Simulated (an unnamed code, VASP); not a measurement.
**RuIBr in VASP and in the unnamed code**

```
Ru Br I
1.0
     3.73899    0.00000    0.00000
    -1.86949    3.23806    0.00000
     0.00000    0.00000   30.96499
Ru Br I
1 1 1
Cartesian
  0.0000 2.1587 8.8155
  1.8695 1.0794 10.7099
  1.8695 1.0794 7.4746
```

Alike in both runs: task single point; functional LDA; k mesh 12 × 12 × 1; no spin polarisation.

```csv
,VASP,unnamed code
version,VASP 6.6.1,unnamed code
potentials or method,"VASP PAW LDA potentials, release 64 (Ru_pv, Br, I)","plane waves, PAW"
plane-wave cutoff (eV),520,420
occupations,"gaussian, width 0.01 eV",fixed
valence electrons in the cell,28,40
```

```tsv
	VASP	unnamed code	unnamed code less VASP
gap on the k mesh at the Fermi level (eV)	0.51	0.51	-0.001
rms of the force components (eV/Å)	0.296	0.296	+0.0005
```

LDA's correlation is that of Perdew and Zunger in VASP and of Perdew and Wang (1992) in the unnamed code. Atom by atom the forces differ by 0.005 eV/Å (rms over components). VASP's potentials hold 28 valence electrons a cell and the unnamed code's 40, so a difference there can come from the potentials and not from the codes.

Neither program's run includes spin-orbit coupling.

Cost of the runs:

- unnamed code: 6 s of wall time on 4 threads of an Arm Neoverse V2, started by `dft run input.yaml --threads 4 --pin off --max-ram 5529MiB --backend cpu --events-out ev --progress --plain --runs-dir out`.

Each run was timed once on a shared host, so it is rough. A run may also have computed things that aren't shown. The unnamed code was a development build. These times show the scale of the cost.
